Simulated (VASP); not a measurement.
Runs of VASP 6.6.1 on MnS. Symmetry: P6_3mc, No. 186, hexagonal system. The conventional cell has a = 3.954 Å, b = 3.954 Å, c = 6.343 Å, α = 90.00°, β = 90.00°, γ = 120.00°. Mn (site symmetry 3m) has 4 S at 2.36 to 2.42 Å within 3.1 Å. S (site symmetry 3m) has 4 Mn at 2.36 to 2.42 Å within 3.1 Å. 

| level | potentials or basis | fixed moment (μB) | k mesh | cutoff (eV) | grid for exact exchange (PRECFOCK) | share of exact exchange | pressure (GPa) | moment (μB) | largest force (eV/Å) |
| --- | --- | --- | --- | --- | --- | --- | --- | --- | --- |
| PBEsol | VASP PAW PBE potentials, release 64 (Mn_sv, S) | 12.0 | 7 × 7 × 4 | 680 | - | - | 10.5 | 12.00 | 0.30 |
| PBE | VASP PAW PBE potentials, release 64 (Mn_sv, S) | 10.0 | 7 × 7 × 4 | 680 | - | - | 3.2 | 10.00 | 0.28 |
| PBE | VASP PAW PBE potentials, release 64 (Mn_sv, S) | 12.0 | 7 × 7 × 4 | 680 | - | - | 13.4 | 12.00 | 0.30 |
| PBE0 | VASP PAW PBE potentials, release 64 (Mn_pv, S) | - | 4 × 4 × 2 | 400 | Normal | 0.25 | (a) | 10.00 | 0.33 |

Alike in all rows: task single point; spin collinear, ferromagnetic start; cell as given; smearing fermi-dirac 0.05 eV.

Task: Estimate the missing entries.

Result: (a) 4.3.

Caveats: some runs use coarse meshes; the run started ferromagnetic, and an antiferromagnetic order may lie lower in energy; the cell stands under pressure (at least some runs); the total moment is fixed, so each spin has its own Fermi level and the state may be an excited one (at least some runs); the PAW data sets were made with another functional, which shifts forces and pressure a little (at least some runs).

The runs don't all hold the same shells in valence.

Wall times with 4 atoms in the input: PBEsol single point, 3.5 min; PBE single point (2 runs), 5.6 to 7.2 min each; PBE0 single point, 47 min. They ran on one MPI rank of various AMD EPYC and Intel Xeon processors. Launch command: `mpirun -np 1 vasp_std > vasp.out`. Each time covers all that its run computed. The hosts were shared with other jobs.
